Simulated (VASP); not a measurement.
A run of VASP 6.6.1:

Contents of INCAR:

```
SYSTEM = YN
ALGO = Normal
EDIFF = 1E-6
ENCUT = 600
GGA = PE
GGA_COMPAT = .False.
ISIF = 2
ISMEAR = 0
LASPH = .True.
LCHARG = .False.
LREAL = .False.
LWAVE = .False.
NBANDS = 15
NELM = 120
PREC = Accurate
SIGMA = 0.05
```

File KPOINTS:

```
k-points
0
Gamma
  12 12 12
  0 0 0
```

POSCAR

```
YN
1.0
    0.0000000000      2.4528921683      2.4528921683
    2.4528921683      0.0000000000      2.4528921683
    2.4528921683      2.4528921683      0.0000000000
Y N
1 1
Direct
    0.0000000000      0.0000000000      0.0000000000
    0.5000000000      0.5000000000      0.5000000000
```

Potentials or basis: VASP PAW PBE potentials, release 64 (Y_sv, N).

The run is started by

```console
$ cat potpaw_PBE.64/Y_sv/POTCAR potpaw_PBE.64/N/POTCAR > POTCAR
$ mpirun -np 1 vasp_std > vasp.out
```

Hardware: 1 thread of Oxide Virtual Turin-like Processor (shared host).

Problem. How long does it take, and how much memory?

Solution. It took 25 s on 1 thread of Oxide Virtual Turin-like Processor (shared host), peak memory 0.17 GiB. Counts: scf iterations 13, k points 72.
